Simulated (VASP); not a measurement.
**Al3B2W: single point with PBE**

The system is Al3B2W.

```
Al B W
1.0
     4.97187    0.00000    0.00000
    -2.48593    4.30576    0.00000
     0.00000    0.00000    3.28557
Al B W
3 2 1
Cartesian
  -1.2430 2.1529 1.6428
  2.4859 0.0000 1.6428
  1.2430 2.1529 1.6428
  2.4859 1.4353 0.0000
  0.0000 2.8705 0.0000
  0.0000 0.0000 0.0000
```

```yaml
Program: VASP 6.6.1
Task: single point
Functional: PBE
Potentials_or_basis: VASP PAW PBE potentials, release 64 (Al, B, W_sv)
Cutoff: 500 eV
k_mesh: 4 × 4 × 4
Occupations: gaussian, width 0.2 eV
Spin: no spin polarisation
```

The pressure is 0.5 GPa.

Stress tensor (GPa, compression positive):
```
0.58 0.00 0.00
0.00 0.58 0.00
0.00 0.00 0.29
```

Levels at points of the mesh, in eV from the Fermi level:
```
           k point  band 13  band 14  band 15  band 16  band 17  band 18
(0.00, 0.00, 0.00)    -0.36     0.04     0.04     0.09     1.92     1.92
(0.50, 0.00, 0.00)    -1.36    -0.46    -0.10     1.39     1.66     1.79
(0.00, 0.00, 0.50)    -0.82    -0.82    -0.52    -0.52     0.56     1.98
(0.50, 0.00, 0.50)    -1.88    -1.44     0.65     0.72     2.61     2.83
```

Wall time 8 s on 1 thread of Intel(R) Xeon(R) 6975P-C (Granite Rapids), on a shared host, peak memory 0.18 GiB.

Caveat: the k points lie up to 0.48 Å⁻¹ apart; spin-orbit coupling is left out, which moves the levels of the heavy elements.
